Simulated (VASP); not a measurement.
Wanted: the native input for a VASP 6.6.1 run.

* Task: single point
* Functional: LDA
* Potentials or basis: VASP PAW LDA potentials, release 64 (Si)
* Cutoff: 520 eV
* k mesh: 2 × 2 × 2
* Occupations: fermi-dirac, width 0.05 eV
* Spin: no spin polarisation
* Dipole correction: no
* Further INCAR settings: LREAL = Auto; ALGO = Normal; EDIFF = 1e-06; NBANDS = 48

The structure of Si (a cell with a defect) lies in POSCAR:

```
Si
1.0
    0.0000000000      5.4300000000      5.4300000000
    5.4300000000      0.0000000000      5.4300000000
    5.4300000000      5.4300000000      0.0000000000
Si
17
Direct
   -0.0055694840      0.0024979204      0.0014669228
    0.1222527222      0.1284893844      0.1278522254
    0.0009019586     -0.0013020232      0.5001230564
    0.1222464889      0.1285114295      0.6212390006
    0.0006176332      0.5008405425     -0.0015294650
    0.1218973461      0.6224076368      0.1277849947
    0.0006347296      0.5008617291      0.4999422121
    0.1251379223      0.6250868539      0.6248423254
    0.5024321055      0.0027622368      0.0016220357
    0.6253372474      0.1264809102      0.1240324383
    0.5024280403      0.0027680664      0.4930533954
    0.6286494886      0.1287359595      0.6212271333
    0.5018899709      0.4956219774      0.0011770912
    0.6283199373      0.6226279732      0.1277774504
    0.4987633456      0.5010251076      0.5000319827
    0.6283274911      0.6226369996      0.6211238477
    0.3753788163      0.8765604662      0.8739547329
```

One way to write it, as run:

INCAR

```
SYSTEM = Si
PREC = Accurate ; ENCUT = 520
EDIFF = 1E-6 ; ISMEAR = -1
SIGMA = 0.05 ; LREAL = Auto
LASPH = .TRUE. ; NELM = 80
ALGO = Normal ; ISIF = 2
LWAVE = .FALSE. ; LCHARG = .FALSE.
NBANDS = 48
```

KPOINTS

```
regular mesh
0
G
  2 2 2
  0 0 0
```

Potentials or basis: VASP PAW LDA potentials, release 64 (Si).

The run is started by

```bash
$ cat potpaw_LDA.64/Si/POTCAR > POTCAR
$ mpirun -np 1 vasp_std > vasp.out
```

Results of the run:

* Pressure: 1.7 GPa
* Largest force: 0.026 eV/Å
* Band gap on the k mesh: zero (bands 34 and 35 overlap by 0.24 eV)

Caveat: the k points lie up to 0.50 Å⁻¹ apart.

Wall time 110 s on 1 thread of Intel(R) Xeon(R) 6975P-C (Granite Rapids) (shared host), peak memory 0.37 GiB.
